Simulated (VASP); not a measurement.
# ZnCu in VASP: further runs

ZnCu is run at these levels: PBEsol; tasks: single point.

Program: VASP 6.6.1. These are calculated values, not measurements. Logs are shortened: lines on timing, memory, paths and dates and some standing lists are left out, and cuts for length are marked.

**1. The cell of the first run**

Symmetry: Pm-3m, No. 221, cubic system. Conventional cell: a = 3.181 Å, b = 3.181 Å, c = 3.181 Å, α = 90.00°, β = 90.00°, γ = 90.00°. Within 3.6 Å of Zn (site symmetry m-3m) lie 8 Cu at 2.75 Å and 6 Zn at 3.18 Å. Within 3.6 Å of Cu (site symmetry m-3m) lie 8 Zn at 2.75 Å and 6 Cu at 3.18 Å.

**2. Single point, PBEsol (strain +0.080 along x and y, +0.080 along z)**

The input, INCAR:

```
SYSTEM = ZnCu
PREC = Accurate
ENCUT = 520
EDIFF = 1E-6
ISMEAR = 0
SIGMA = 0.15
LREAL = .False.
LASPH = .True.
NELM = 100
ALGO = Normal
ISIF = 2
LWAVE = .False.
LCHARG = .False.
GGA = PS
NBANDS = 18
```

The input, KPOINTS:

```
regular mesh
0
Gamma
  16 16 16
  0 0 0
```

The input, POSCAR:

```
ZnCu
1.0
    3.1806000000      0.0000000000      0.0000000000
    0.0000000000      3.1806000000      0.0000000000
    0.0000000000      0.0000000000      3.1806000000
Zn Cu
1 1
Direct
    0.5000000000      0.5000000000      0.5000000000
    0.0000000000      0.0000000000      0.0000000000
```

Potentials or basis: VASP PAW PBE potentials, release 64 (Zn, Cu).

The run is started by

```sh
cat potpaw_PBE.64/Zn/POTCAR potpaw_PBE.64/Cu/POTCAR > POTCAR
mpirun -np 1 vasp_std > vasp.out
```

OUTCAR:

```text
SYSTEM = ZnCu
   PREC = Accurate
   ENCUT = 520
   EDIFF = 1E-6
   ISMEAR = 0
   LREAL = .False.
   LASPH = .True.
   NELM = 100
   ISIF = 2
   GGA = PS

 ion  position               nearest neighbor table
   1  0.500  0.500  0.500-   2 2.75   2 2.75   2 2.75   2 2.75   2 2.75   2 2.75   2 2.75   2 2.75

   2  0.000  0.000  0.000-   1 2.75   1 2.75   1 2.75   1 2.75   1 2.75   1 2.75   1 2.75   1 2.75

  LATTYP: Found a simple cubic cell.
 ALAT       =     3.1806000000

  Lattice vectors:

 A1 = (   3.1806000000,   0.0000000000,   0.0000000000)
 A2 = (   0.0000000000,   3.1806000000,   0.0000000000)
 A3 = (   0.0000000000,   0.0000000000,   3.1806000000)

Analysis of symmetry for initial positions (statically):
=====================================================================
 Subroutine PRICEL returns:
 Original cell was already a primitive cell.

 Routine SETGRP: Setting up the symmetry group for a
 simple cubic supercell.

 Subroutine GETGRP returns: Found 48 space group operations
 (whereof 48 operations were pure point group operations)
 out of a pool of 48 trial point group operations.

The static configuration has the point symmetry O_h .

Analysis of symmetry for dynamics (positions and initial velocities):
=====================================================================
 Subroutine PRICEL returns:
 Original cell was already a primitive cell.

 Routine SETGRP: Setting up the symmetry group for a
 simple cubic supercell.

 Subroutine GETGRP returns: Found 48 space group operations
 (whereof 48 operations were pure point group operations)
 out of a pool of 48 trial point group operations.

The dynamic configuration has the point symmetry O_h .

 Subroutine INISYM returns: Found 48 space group operations
 (whereof 48 operations are pure point group operations),
 and found     1 'primitive' translations

----------------------------------------------------------------------------------------

                                     Primitive cell

  volume of cell :      32.1756

  direct lattice vectors                    reciprocal lattice vectors
     3.180600000  0.000000000  0.000000000     0.314406087  0.000000000  0.000000000
     0.000000000  3.180600000  0.000000000     0.000000000  0.314406087  0.000000000
     0.000000000  0.000000000  3.180600000     0.000000000  0.000000000  0.314406087

  length of vectors
     3.180600000  3.180600000  3.180600000     0.314406087  0.314406087  0.314406087

[... 79 lines left out ...]
   NELM   =    100;   NELMIN=  2; NELMDL= -5     # of ELM steps
   EDIFF  = 0.1E-05   stopping-criterion for ELM
   LREAL  =      F    real-space projection
   EDIFFG = 0.1E-04   stopping-criterion for IOM
   NSW    =      0    number of steps for IOM
   IBRION =     -1    ionic relax: 0-MD 1-quasi-New 2-CG
   NFREE  =      0    steps in history (QN), initial steepest desc. (CG)
   ISIF   =      2    stress and relaxation
   ISYM   =      2    0-nonsym 1-usesym 2-fastsym
   POTIM  = 0.5000    time-step for ionic-motion
   TEBEG  =    0.0;   TEEND  =   0.0 temperature during run
   PSTRESS=    0.0 pullay stress
   NELECT =      23.0000    total number of electrons
   NUPDOWN=      -1.0000    fix difference up-down
   EMIN   =  10.00;   EMAX   =-10.00  energy-range for DOS
   EFERMI =   0.00;   METHOD = LEGACY
   ISMEAR =     0;   SIGMA  =   0.15  broadening in eV -4-tet -1-fermi 0-gaus
   EFERMI_NEDOS =   21; number of points for ismear=-14 and -15
   IALGO  =     38    algorithm
   IMIX   =      4    mixing-type and parameters
     AMIX     =   0.40;   BMIX     =  1.00
     AMIX_MAG =   1.60;   BMIX_MAG =  1.00
  volume/ion in A,a.u.               =      16.09       108.57
  Fermi-wavevector in a.u.,A,eV,Ry     =   1.463777  2.766138 29.152448  2.142644
  Thomas-Fermi vector in A             =   2.579832
   LORBIT       =      0    0 simple, 1 ext, 2 COOP (PROOUT), +10 PAW based schemes
   GGA     = PS    functional components
   LHFCALC =     F    Hartree Fock is set to
   AEXX    =    0.0000 exact exchange contribution
   IVDW    =     0    specifies the selected vdW correction
   LEPSILON=     F    determine dielectric tensor
   LRPA    =     F    only Hartree local field effects (RPA)
 non-spin polarized calculation
 Gauss-broadening in eV      SIGMA  =   0.15
  energy-cutoff  :      520.00
  volume of cell :       32.18
 maximum number of plane-waves:       912
 NGX is ok and might be reduce to    24
   NGX = 11   NGY = 11   NGZ = 11

 number of electron      23.0000066 magnetization

 Free energy of the ion-electron system (eV)
  ---------------------------------------------------
  ext. energy  EPLUGINS =         0.00000000
  ---------------------------------------------------
  free energy    TOTEN  =        -5.54177703 eV

  energy without entropy =       -5.53422208  energy(sigma->0) =       -5.53799955

 E-fermi :   3.3472     XC(G=0): -11.3224

 val. band max:        3.3281512319   @ k =   0.5000   0.3750   0.3125
 cond. band min:       3.3656042860   @ k =   0.3750   0.3125   0.1250
 fundamental gap:      0.0374530541
 Fermi energy:         3.3472332188

 k-point     1 :       0.0000    0.0000    0.0000
  band No.  band energies     occupation
      1      -5.3078      2.00000
      2      -3.8138      2.00000
      3      -3.8138      2.00000
      4      -3.4132      2.00000
      5      -3.4132      2.00000
      6      -3.4132      2.00000
[... 481 lines left out ...]
      5      -3.4014      2.00000
      6      -1.2590      2.00000
[... 10 lines left out ...]
     17      15.4395      0.00000
     18      16.1481      0.00000

 [... further k-points ...]

------------------------ aborting loop because EDIFF is reached ----------------------------------------

  FORCE on cell =-STRESS in cart. coord.  units (eV):
  Direction    XX          YY          ZZ          XY          YZ          ZX
  --------------------------------------------------------------------------------------
  -------------------------------------------------------------------------------------
  Total       -3.6623912     -3.6623912     -3.6623912     -0.0000000     -0.0000000      0.0000000
  in kB     -182.3677942   -182.3677942   -182.3677942     -0.0000000     -0.0000000      0.0000000
  external PRESSURE =    -182.3677942 kB  Pullay stress =       0.0000000 kB

 VOLUME and BASIS-vectors are now :
 -----------------------------------------------------------------------------
  energy-cutoff  :      520.00
  volume of cell :       32.18
      direct lattice vectors                 reciprocal lattice vectors
     3.180600000  0.000000000  0.000000000     0.314406087  0.000000000  0.000000000
     0.000000000  3.180600000  0.000000000     0.000000000  0.314406087  0.000000000
     0.000000000  0.000000000  3.180600000     0.000000000  0.000000000  0.314406087

 POSITION                                       TOTAL-FORCE (eV/Angst)
 -----------------------------------------------------------------------------------
      1.59030      1.59030      1.59030         0.000000      0.000000      0.000000
      0.00000      0.00000      0.00000         0.000000      0.000000      0.000000
 -----------------------------------------------------------------------------------
    total drift:                                0.000000      0.000000     -0.000000

  FREE ENERGIE OF THE ION-ELECTRON SYSTEM (eV)
  ---------------------------------------------------
  free  energy   TOTEN  =        -5.5417770294 eV

  energy  without entropy=       -5.5342220794  energy(sigma->0) =       -5.53799955
```

Wall time 71 s (1 thread of Oxide Virtual Turin-like, shared host); peak memory 0.18 GiB.

What came out:

- Free energy: -5.5418 eV
- Pressure: -18.2 GPa
- Band gap on the k mesh: zero (an odd number of electrons rules out a gap without spin polarisation)

Levels at points of the mesh, in eV from the Fermi level:
| k point | band 9 | band 10 | band 11 | band 12 | band 13 | band 14 | band 15 | band 16 |
| --- | --- | --- | --- | --- | --- | --- | --- | --- |
| (0.00, 0.00, 0.00) | -2.29 | -2.29 | -2.29 | 5.50 | 5.50 | 5.50 | 9.01 | 9.99 |
| (0.50, 0.00, 0.00) | -2.65 | -2.65 | -2.32 | -1.75 | 9.89 | 9.89 | 10.61 | 10.61 |
| (0.50, 0.50, 0.00) | -2.43 | -2.10 | -1.19 | -1.19 | 0.91 | 1.38 | 11.67 | 13.37 |
| (0.50, 0.50, 0.50) | -2.09 | -2.09 | 2.39 | 3.92 | 3.92 | 3.92 | 3.92 | 3.92 |

Caveat: the cell differs from its parent crystal (strain +0.080 along x and y, +0.080 along z); the cell stands under tension; the PAW data sets were made with another functional, which shifts forces and pressure a little.

**3. Single point, PBEsol (strain +0.000 along x and y, -0.040 along z)**

The input, INCAR:

```
  PREC = Accurate
  ENCUT = 520
  EDIFF = 1E-6
  ISMEAR = 0
  SIGMA = 0.15
  LREAL = F
  LASPH = T
  NELM = 60
  ALGO = Fast
  ISIF = 2
  LWAVE = F
  LCHARG = F
  GGA = PS
  NBANDS = 18
```

The input, KPOINTS:

```
Automatic mesh
0
Gamma
  16 16 16
```

The input, POSCAR:

```
ZnCu
1.0
    2.9450000000      0.0000000000      0.0000000000
    0.0000000000      2.9450000000      0.0000000000
    0.0000000000      0.0000000000      2.8272000000
Zn Cu
1 1
Direct
    0.5000000000      0.5000000000      0.5000000000
    0.0000000000      0.0000000000      0.0000000000
```

Potentials or basis: VASP PAW PBE potentials, release 64 (Zn, Cu).

The run is started by

```sh
cat potpaw_PBE.64/Zn/POTCAR potpaw_PBE.64/Cu/POTCAR > POTCAR
mpirun -np 1 vasp_std > vasp.out
```

Run time: 3.9 min. Hardware: 1 thread of Oxide Virtual Turin-like, shared host; peak memory 0.25 GiB.

It converged, with:

| Quantity | Value |
| --- | --- |
| Free energy | -6.0958 eV |
| Pressure | 1.5 GPa |
| Band gap on the k mesh | zero (an odd number of electrons rules out a gap without spin polarisation) |

Stress tensor (GPa, compression positive):
```
1.32 0.00 0.00
0.00 1.32 0.00
0.00 0.00 1.80
```

Levels at points of the mesh, in eV from the Fermi level:
```tsv
k point	band 10	band 11	band 12	band 13	band 14	band 15
(0.00, 0.00, 0.00)	-2.79	-2.79	5.85	5.85	7.35	11.13
(0.50, 0.00, 0.00)	-3.31	-2.87	-2.14	11.45	12.04	12.82
(0.50, 0.50, 0.00)	-2.61	-2.24	-2.24	1.66	1.95	15.08
(0.00, 0.00, 0.50)	-3.46	-2.93	-1.85	11.88	11.88	12.44
(0.50, 0.00, 0.50)	-2.53	-1.99	-1.91	2.06	2.41	13.98
(0.50, 0.50, 0.50)	-2.50	4.13	4.29	4.39	4.49	4.49
```

Caveat: the cell differs from its parent crystal (strain +0.000 along x and y, -0.040 along z); the PAW data sets were made with another functional, which shifts forces and pressure a little.

The gap in the log of VASP goes by the Fermi energy; the results here count the filled bands.